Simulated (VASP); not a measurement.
# Te2Pt in VASP: single point with PBEsol

Aim: the single point of Te2Pt with PBEsol.

Program: VASP 6.6.1. These are calculated values, not measurements. Logs are shortened: lines on timing, memory, paths and dates and some standing lists are left out, and cuts for length are marked.

**1. The cell of the first run**

The cell holds a slab with vacuum, 3 atoms: a = 3.954 Å, b = 3.954 Å, c = 26.340 Å, α = 90.00°, β = 90.00°, γ = 120.00°.

**2. Single point, PBEsol**

Contents of INCAR:

```
SYSTEM = Te2Pt
PREC = Accurate ; ENCUT = 400
EDIFF = 1E-6 ; ISMEAR = 0
SIGMA = 0.04 ; LREAL = .False.
LASPH = .True. ; NELM = 120
ALGO = Normal ; ISIF = 2
LWAVE = .False. ; LCHARG = .False.
LDIPOL = .True. ; IDIPOL = 3
DIPOL = 0.5 0.5 0.343 ; GGA = PS
NBANDS = 18 ; GGA_COMPAT = .False.
NELMDL = -8
```

Contents of KPOINTS:

```
regular mesh
0
Gamma
  12 12 1
  0 0 0
```

Contents of POSCAR:

```
Te2Pt
1.0
    3.9535531859      0.0000000000      0.0000000000
   -1.9767765929      3.4238774942      0.0000000000
    0.0000000000      0.0000000000     26.3400000000
Te Pt
2 1
Direct
    0.3333333333      0.6666666667      0.2909757813
    0.6666666667      0.3333333333      0.3957208008
    0.0000000000      0.0000000000      0.3435023262
```

Potentials or basis: VASP PAW PBE potentials, release 64 (Te, Pt).

On the command line:

```
> cat potpaw_PBE.64/Te/POTCAR potpaw_PBE.64/Pt/POTCAR > POTCAR
> mpirun -np 1 vasp_std > vasp.out
```

OUTCAR:

```text
SYSTEM = Te2Pt
   PREC = Accurate
   ENCUT = 400
   EDIFF = 1E-6
   ISMEAR = 0
   LREAL = .False.
   LASPH = .True.
   NELM = 120
   ISIF = 2
   GGA = PS
   NELMDL = -8

 ion  position               nearest neighbor table
   1  0.333  0.667  0.291-   3 2.67   3 2.67   3 2.67   2 3.58   2 3.58   2 3.58
   2  0.667  0.333  0.396-   3 2.66   3 2.66   3 2.66   1 3.58   1 3.58   1 3.58
   3  0.000  0.000  0.344-   2 2.66   2 2.66   2 2.66   1 2.67   1 2.67   1 2.67

  LATTYP: Found a hexagonal cell.
 ALAT       =     3.9535531859
 C/A-ratio  =     6.6623613649

  Lattice vectors:

 A1 = (   3.9535531859,   0.0000000000,   0.0000000000)
 A2 = (  -1.9767765929,   3.4238774942,   0.0000000000)
 A3 = (   0.0000000000,   0.0000000000,  26.3400000000)

Analysis of symmetry for initial positions (statically):
=====================================================================
 Subroutine PRICEL returns:
 Original cell was already a primitive cell.

 Routine SETGRP: Setting up the symmetry group for a
 hexagonal supercell.

 Subroutine GETGRP returns: Found  6 space group operations
 (whereof  6 operations were pure point group operations)
 out of a pool of 24 trial point group operations.

The static configuration has the point symmetry C_3v.

Analysis of symmetry for dynamics (positions and initial velocities):
=====================================================================
 Subroutine PRICEL returns:
 Original cell was already a primitive cell.

 Routine SETGRP: Setting up the symmetry group for a
 hexagonal supercell.

 Subroutine GETGRP returns: Found  6 space group operations
 (whereof  6 operations were pure point group operations)
 out of a pool of 24 trial point group operations.

The dynamic configuration has the point symmetry C_3v.

 Subroutine INISYM returns: Found  6 space group operations
 (whereof  6 operations are pure point group operations),
 and found     1 'primitive' translations

----------------------------------------------------------------------------------------

                                     Primitive cell

  volume of cell :     356.5509

  direct lattice vectors                    reciprocal lattice vectors
     3.953553186  0.000000000  0.000000000     0.252937030  0.146033262  0.000000000
    -1.976776593  3.423877494  0.000000000     0.000000000  0.292066524  0.000000000
     0.000000000  0.000000000 26.340000000     0.000000000  0.000000000  0.037965072

  length of vectors
     3.953553186  3.953553186 26.340000000     0.292066524  0.292066524  0.037965072

  position of ions in fractional coordinates (direct lattice)
     0.333333333  0.666666667  0.290975781
     0.666666667  0.333333333  0.395720801
     0.000000000  0.000000000  0.343502326

  ion indices of the primitive-cell ions
   primitive index   ion index
                 1           1
                 2           2
                 3           3

----------------------------------------------------------------------------------------

 KPOINTS: regular mesh

Automatic generation of k-mesh.
 Grid dimensions read from file:
 generate k-points for:   12   12    1

 Generating k-lattice:

  Cartesian coordinates                     Fractional coordinates (reciprocal lattice)
     0.021078086  0.012169439  0.000000000     0.083333333  0.000000000  0.000000000
     0.000000000  0.024338877  0.000000000     0.000000000  0.083333333  0.000000000
     0.000000000  0.000000000  0.037965072     0.000000000  0.000000000  1.000000000

  Length of vectors
     0.024338877  0.024338877  0.037965072

  Shift w.r.t. Gamma in fractional coordinates (k-lattice)
     0.000000000  0.000000000  0.000000000

 Subroutine IBZKPT returns following result:
 ===========================================

 Found     19 irreducible k-points:

 Following reciprocal coordinates:
            Coordinates               Weight
  0.000000  0.000000  0.000000      1.000000
  0.083333  0.000000  0.000000      6.000000
  0.166667  0.000000  0.000000      6.000000
  0.250000  0.000000  0.000000      6.000000
  0.333333  0.000000  0.000000      6.000000
  0.416667  0.000000  0.000000      6.000000
[... 11 lines left out ...]
  0.333333  0.250000  0.000000     12.000000
  0.333333  0.333333  0.000000      2.000000
   k-points           NKPTS =     19   k-points in BZ     NKDIM =     19   number of bands    NBANDS=     18
   number of dos      NEDOS =    301   number of ions     NIONS =      3
   total plane-waves  NPLWV = 141120
   dimension x,y,z NGX =    28 NGY =   28 NGZ =  180
   dimension x,y,z NGXF=    56 NGYF=   56 NGZF=  360
   ions per type =               2   1
   NGX,Y,Z   is equivalent  to a cutoff of  11.77, 11.77, 11.36 a.u.
   NGXF,Y,Z  is equivalent  to a cutoff of  23.55, 23.55, 22.72 a.u.
 SYSTEM =  Te2Pt
   PREC   = accura    normal or accurate (medium, high low for compatibility)
   ISTART =      0    job   : 0-new  1-cont  2-samecut
   ICHARG =      2    charge: 1-file 2-atom 10-const
   ISPIN  =      1    spin polarized calculation?
   LNONCOLLINEAR =      F non collinear calculations
   LSORBIT =      F    spin-orbit coupling
   LASPH  =      T    aspherical Exc in radial PAW
   ENCUT  =  400.0 eV  29.40 Ry    5.42 a.u.   6.45  6.45 42.95*2*pi/ulx,y,z
   NELM   =    120;   NELMIN=  2; NELMDL= -8     # of ELM steps
   EDIFF  = 0.1E-05   stopping-criterion for ELM
   LREAL  =      F    real-space projection
   EDIFFG = 0.1E-04   stopping-criterion for IOM
   NSW    =      0    number of steps for IOM
   IBRION =     -1    ionic relax: 0-MD 1-quasi-New 2-CG
   NFREE  =      0    steps in history (QN), initial steepest desc. (CG)
   ISIF   =      2    stress and relaxation
   ISYM   =      2    0-nonsym 1-usesym 2-fastsym
   POTIM  = 0.5000    time-step for ionic-motion
   TEBEG  =    0.0;   TEEND  =   0.0 temperature during run
   PSTRESS=    0.0 pullay stress
   NELECT =      22.0000    total number of electrons
   NUPDOWN=      -1.0000    fix difference up-down
   EMIN   =  10.00;   EMAX   =-10.00  energy-range for DOS
   EFERMI =   0.00;   METHOD = LEGACY
   ISMEAR =     0;   SIGMA  =   0.04  broadening in eV -4-tet -1-fermi 0-gaus
   EFERMI_NEDOS =   21; number of points for ismear=-14 and -15
   IALGO  =     38    algorithm
   IMIX   =      4    mixing-type and parameters
     AMIX     =   0.40;   BMIX     =  1.00
     AMIX_MAG =   1.60;   BMIX_MAG =  1.00
  volume/ion in A,a.u.               =     118.85       802.04
  Fermi-wavevector in a.u.,A,eV,Ry     =   0.646907  1.222477  5.693884  0.418489
  Thomas-Fermi vector in A             =   1.715042
   LORBIT       =      0    0 simple, 1 ext, 2 COOP (PROOUT), +10 PAW based schemes
   GGA     = PS    functional components
   LHFCALC =     F    Hartree Fock is set to
   AEXX    =    0.0000 exact exchange contribution
   IVDW    =     0    specifies the selected vdW correction
   LEPSILON=     F    determine dielectric tensor
   LRPA    =     F    only Hartree local field effects (RPA)
 non-spin polarized calculation
 Gauss-broadening in eV      SIGMA  =   0.04
  energy-cutoff  :      400.00
  volume of cell :      356.55
 maximum number of plane-waves:      6527
 NGX is ok and might be reduce to    28
   NGX = 13   NGY = 13   NGZ = 85

 dipolmoment           0.000000      0.000000     -0.000000 electrons x Angstroem

 number of electron      21.9999999 magnetization

 dipolmoment           0.000000      0.000000      0.000279 electrons x Angstroem

 Free energy of the ion-electron system (eV)
  ---------------------------------------------------
  ext. energy  EPLUGINS =         0.00000000
  ---------------------------------------------------
  free energy    TOTEN  =       -14.97448522 eV

  energy without entropy =      -14.97448522  energy(sigma->0) =      -14.97448522

 E-fermi :  -1.8639     XC(G=0):  -2.7159

 val. band max:       -2.0832196483   @ k =   0.0000   0.0000   0.0000
 cond. band min:      -1.3879969064   @ k =   0.2500   0.2500   0.0000
 fundamental gap:      0.6952227419
 Fermi energy:        -1.8638938139

 k-point     1 :       0.0000    0.0000    0.0000
  band No.  band energies     occupation
      1     -15.2734      2.00000
      2     -13.1353      2.00000
      3      -7.4375      2.00000
      4      -7.4375      2.00000
      5      -7.4373      2.00000
      6      -5.6267      2.00000
[... 10 lines left out ...]
     17       2.6993      0.00000
     18       3.3454      0.00000

 k-point     2 :       0.0833    0.0000    0.0000
  band No.  band energies     occupation
      1     -15.1935      2.00000
      2     -13.1326      2.00000
      3      -7.4611      2.00000
      4      -7.3984      2.00000
      5      -7.3687      2.00000
      6      -5.6940      2.00000
[... 10 lines left out ...]
     17       2.8099      0.00000
     18       3.3743      0.00000

 k-point     3 :       0.1667    0.0000    0.0000
  band No.  band energies     occupation
      1     -14.9609      2.00000
      2     -13.1283      2.00000
      3      -7.5025      2.00000
      4      -7.2937      2.00000
      5      -7.1748      2.00000
      6      -5.9446      2.00000
[... 10 lines left out ...]
     17       3.1122      0.00000
     18       3.4703      0.00000

 k-point     4 :       0.2500    0.0000    0.0000
  band No.  band energies     occupation
      1     -14.5993      2.00000
      2     -13.1315      2.00000
      3      -7.5309      2.00000
      4      -7.1644      2.00000
      5      -6.9412      2.00000
      6      -6.4067      2.00000
[... 10 lines left out ...]
     17       3.5608      0.00000
     18       3.8811      0.00000

 k-point     5 :       0.3333    0.0000    0.0000
  band No.  band energies     occupation
      1     -14.1581      2.00000
      2     -13.1552      2.00000
      3      -7.7890      2.00000
      4      -7.0718      2.00000
      5      -6.9922      2.00000
      6      -6.3789      2.00000
[... 10 lines left out ...]
     17       3.7188      0.00000
     18       4.2040      0.00000

 k-point     6 :       0.4167    0.0000    0.0000
  band No.  band energies     occupation
      1     -13.7265      2.00000
      2     -13.2211      2.00000
      3      -8.3370      2.00000
      4      -7.0399      2.00000
      5      -6.7695      2.00000
      6      -6.1922      2.00000
[... 10 lines left out ...]
     17       4.2486      0.00000
     18       4.9023      0.00000

 k-point     7 :       0.5000    0.0000    0.0000
  band No.  band energies     occupation
      1     -13.4617      2.00000
      2     -13.3326      2.00000
      3      -8.5837      2.00000
      4      -7.0365      2.00000
      5      -6.4505      2.00000
      6      -6.3172      2.00000
[... 10 lines left out ...]
     17       4.2985      0.00000
     18       5.2523      0.00000

 k-point     8 :       0.0833    0.0833    0.0000
  band No.  band energies     occupation
      1     -15.0372      2.00000
      2     -13.1291      2.00000
      3      -7.4874      2.00000
      4      -7.3328      2.00000
      5      -7.2372      2.00000
      6      -5.7975      2.00000
[... 10 lines left out ...]
     17       3.1724      0.00000
     18       3.2033      0.00000
[... 124 lines left out ...]
     17       4.4314      0.00000
     18       4.5171      0.00000

 k-point    15 :       0.3333    0.1667    0.0000
  band No.  band energies     occupation
      1     -13.5984      2.00000
      2     -13.2038      2.00000
      3      -8.1394      2.00000
      4      -7.2494      2.00000
      5      -6.7138      2.00000
      6      -6.1258      2.00000
[... 10 lines left out ...]
     17       4.6943      0.00000
     18       4.8950      0.00000

 k-point    16 :       0.4167    0.1667    0.0000
  band No.  band energies     occupation
      1     -13.3540      2.00000
      2     -13.3068      2.00000
      3      -8.3595      2.00000
      4      -7.2352      2.00000
      5      -6.6119      2.00000
      6      -6.0919      2.00000
[... 10 lines left out ...]
     17       4.6771      0.00000
     18       4.7457      0.00000

 k-point    17 :       0.2500    0.2500    0.0000
  band No.  band energies     occupation
      1     -13.6269      2.00000
      2     -13.1780      2.00000
      3      -7.8733      2.00000
      4      -7.3313      2.00000
      5      -6.9133      2.00000
      6      -6.1380      2.00000
[... 10 lines left out ...]
     17       5.0791      0.00000
     18       5.1024      0.00000

 k-point    18 :       0.3333    0.2500    0.0000
  band No.  band energies     occupation
      1     -13.3553      2.00000
      2     -13.2247      2.00000
      3      -8.0876      2.00000
      4      -7.3245      2.00000
      5      -7.0541      2.00000
      6      -6.0108      2.00000
[... 10 lines left out ...]
     17       5.1045      0.00000
     18       5.4556      0.00000

 k-point    19 :       0.3333    0.3333    0.0000
  band No.  band energies     occupation
      1     -13.2523      2.00000
      2     -13.2398      2.00000
      3      -7.9716      2.00000
      4      -7.3574      2.00000
      5      -7.3518      2.00000
      6      -5.9467      2.00000
[... 10 lines left out ...]
     17       5.1398      0.00000
     18       5.4377      0.00000

------------------------ aborting loop because EDIFF is reached ----------------------------------------

 vacuum level on the upper side and lower side of the slab       (xc-potential included)        -0.004        -0.007

  FORCE on cell =-STRESS in cart. coord.  units (eV):
  Direction    XX          YY          ZZ          XY          YZ          ZX
  --------------------------------------------------------------------------------------
  -------------------------------------------------------------------------------------
  Total        0.3756689      0.3756689      0.1572459      0.0000000      0.0000000     -0.0000000
  in kB        1.6880849      1.6880849      0.7065914      0.0000000      0.0000000     -0.0000000
  external PRESSURE =       1.3609204 kB  Pullay stress =       0.0000000 kB

 VOLUME and BASIS-vectors are now :
 -----------------------------------------------------------------------------
  energy-cutoff  :      400.00
  volume of cell :      356.55
      direct lattice vectors                 reciprocal lattice vectors
     3.953553186  0.000000000  0.000000000     0.252937030  0.146033262  0.000000000
    -1.976776593  3.423877494  0.000000000     0.000000000  0.292066524  0.000000000
     0.000000000  0.000000000 26.340000000     0.000000000  0.000000000  0.037965072

 POSITION                                       TOTAL-FORCE (eV/Angst)
 -----------------------------------------------------------------------------------
     -0.00000      2.28258      7.66430         0.000000     -0.000000     -0.035776
      1.97678      1.14129     10.42329        -0.000000      0.000000      0.091897
      0.00000      0.00000      9.04785        -0.000000      0.000000     -0.056121
 -----------------------------------------------------------------------------------
    total drift:                                0.000000     -0.000000     -0.000157

  FREE ENERGIE OF THE ION-ELECTRON SYSTEM (eV)
  ---------------------------------------------------
  free  energy   TOTEN  =       -14.9744852217 eV

  energy  without entropy=      -14.9744852217  energy(sigma->0) =      -14.97448522

 vacuum level on the upper side and lower side of the slab         2.655         2.651
```

Run time: 2.5 min. Hardware: 1 thread of Intel Xeon Platinum 8488C (Sapphire Rapids), shared host; peak memory 0.39 GiB.

What came out:

* Free energy: -14.9745 eV
* Largest force: 0.092 eV/Å
* Band gap on the k mesh: 0.70 eV (least direct gap 1.25 eV)

Forces on the atoms (eV/Å):
```
Te   0.000  0.000 -0.036
Te   0.000  0.000  0.092
Pt   0.000  0.000 -0.056
```

Levels at points of the mesh, in eV from the valence-band top:
```tsv
k point	band 9	band 10	band 11	band 12	band 13	band 14
(0.00, 0.00, 0.00)	-0.77	0.00	0.00	2.46	2.46	3.89
(0.50, 0.00, 0.00)	-2.71	-2.19	-1.77	1.70	2.14	3.13
```

Caveat: the PAW data sets were made with another functional, which shifts forces and pressure a little; spin-orbit coupling is left out, which moves the levels of the heavy elements.
